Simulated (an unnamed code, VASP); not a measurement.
One calculation of Si, two programs

File INCAR:

```
ALGO = Normal ; EDIFF = 1E-7
EDIFFG = -0.002 ; ENCUT = 500
GGA_COMPAT = F ; IBRION = 2
ISIF = 3 ; ISMEAR = 0
LASPH = T ; LCHARG = F
LREAL = F ; LWAVE = F
NELM = 120 ; NELMIN = 4
NSW = 100 ; PREC = Accurate
SIGMA = 0.02
```

The input KPOINTS:

```
k-points
0
Gamma
  12 12 12
```

File POSCAR:

```
Si
1.0
    0.0000000000      2.7009713491      2.7009713491
    2.7009713491      0.0000000000      2.7009713491
    2.7009713491      2.7009713491      0.0000000000
Si
2
Direct
    0.0000000000      0.0000000000      0.0000000000
    0.2500000000      0.2500000000      0.2500000000
```

Input for the unnamed code:

```yaml
crystal:
  lattice:
    - [0.0, 2.7009713491, 2.7009713491]
    - [2.7009713491, 0.0, 2.7009713491]
    - [2.7009713491, 2.7009713491, 0.0]
  atoms:
    - { symbol: Si, position: [0.0, 0.0, 0.0] }
    - { symbol: Si, position: [0.25, 0.25, 0.25] }
basis:
  ecutwfc: 420
kpoints:
  mp_grid: { grid: [12, 12, 12] }
hamiltonian:
  xc: lda
  pseudopotentials: { kind: paw }
scf:
  occupations: { method: gaussian, width: 0.02 }
output:
  forces: true
  stress: true
  eigenvalues: true
  write_density: true
  write_potential: true
  elf: true
  volumetric_format: npy
relax:
  adjacent_minimum: "off"
  f_tol: 0.002
  max_steps: 80
  cell: { stress_tol: 0.02 }
```

Alike in both runs: task relaxation of cell and atoms; functional LDA; k mesh 12 × 12 × 12; occupations gaussian, width 0.02 eV; no spin polarisation.

|  | VASP | unnamed code |
| --- | --- | --- |
| version | VASP 6.6.1 | unnamed code |
| potentials or method | VASP PAW LDA potentials, release 64 (Si) | scalar-relativistic, plane waves, PAW |
| plane-wave cutoff (eV) | 500 | 420 |
| valence electrons in the cell | 8 | 8 |

The unnamed code gave:

| Item | Value |
| --- | --- |
| gap on the k mesh at the Fermi level, each at its own relaxed structure (eV) | 0.44 |
| relaxed volume (Å³/atom) | 19.70 |
| relaxed length of the cell vector where the two differ most in proportion (Å) | 3.820 |

Q: Estimate VASP's values.

A: gap on the k mesh at the Fermi level, each at its own relaxed structure (eV): 0.44; relaxed volume (Å³/atom): 19.71; relaxed length of the cell vector where the two differ most in proportion (Å): 3.820.

LDA's correlation is that of Perdew and Zunger in VASP and of Perdew and Wang (1992) in the unnamed code.

Time and hardware:

- unnamed code: 0.67 s of wall time on 4 threads of an Intel Xeon 6975P-C (Granite Rapids), started by `dft run input.yaml --threads 4 --pin off --max-ram 8192MiB --backend cpu --events-out ev --progress --plain --runs-dir out`.

Each run was timed once on a host shared with other jobs, which can slow it. The unnamed code's time covers its whole relaxation, of 2 steps. The unnamed code was a development build. These times show the scale of the cost.
